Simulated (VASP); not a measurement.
A run of VASP 6.6.1:

Contents of POSCAR:

```
TiO2
1.0
    4.6001622756      0.0000000000      0.0000000000
    0.0000000000      4.6001622756      0.0000000000
    0.0000000000      0.0000000000      2.9510772284
Ti O
2 4
Direct
    0.0000000000      0.0000000000      0.0000000000
    0.5000000000      0.5000000000      0.5000000000
    0.3043388831      0.3043388831      0.0000000000
    0.8043388831      0.1956611169      0.5000000000
    0.1956611169      0.8043388831      0.5000000000
    0.6956611169      0.6956611169      0.0000000000
```

The input INCAR.step1:

```
  PREC = Accurate
  ENCUT = 520
  EDIFF = 1E-5
  ISMEAR = 0
  SIGMA = 0.05
  LREAL = False
  LASPH = True
  NELM = 80
  ALGO = Normal
  ISIF = 2
  LWAVE = True
  NBANDS = 33
  GGA = PE
  KPAR = 2
```

Contents of INCAR.step2:

```
  PREC = Accurate
  ENCUT = 520
  EDIFF = 1E-7
  ISMEAR = 0
  SIGMA = 0.05
  LREAL = False
  LASPH = True
  NELM = 80
  ALGO = Normal
  ISIF = 2
  LWAVE = False
  LCHARG = True
  GGA = PE
  LHFCALC = True
  AEXX = 0.35
  PRECFOCK = Fast
  LVHAR = True
  NBANDS = 33
  ISTART = 1
  KPAR = 2
```

Contents of KPOINTS:

```
regular mesh
0
Gamma
  4 4 4
```

Potentials or basis: VASP PAW PBE potentials, release 64 (Ti_sv, O).

The run is started by

```bash
$ cat potpaw_PBE.64/Ti_sv/POTCAR potpaw_PBE.64/O/POTCAR > POTCAR
$ cp INCAR.step1 INCAR
$ mpirun -np 2 vasp_std > vasp.out
$ cp INCAR.step2 INCAR
$ mpirun -np 2 vasp_std > vasp.out
```

Hardware: 2 MPI ranks on AMD EPYC 7R13 Processor (Zen 3) (shared host).

Question: Estimate the wall time of this run.

Answer: Wall time 29 min on 2 MPI ranks on AMD EPYC 7R13 Processor (Zen 3), on a shared host, peak memory 0.18 GiB a rank. Counts: k points 18.
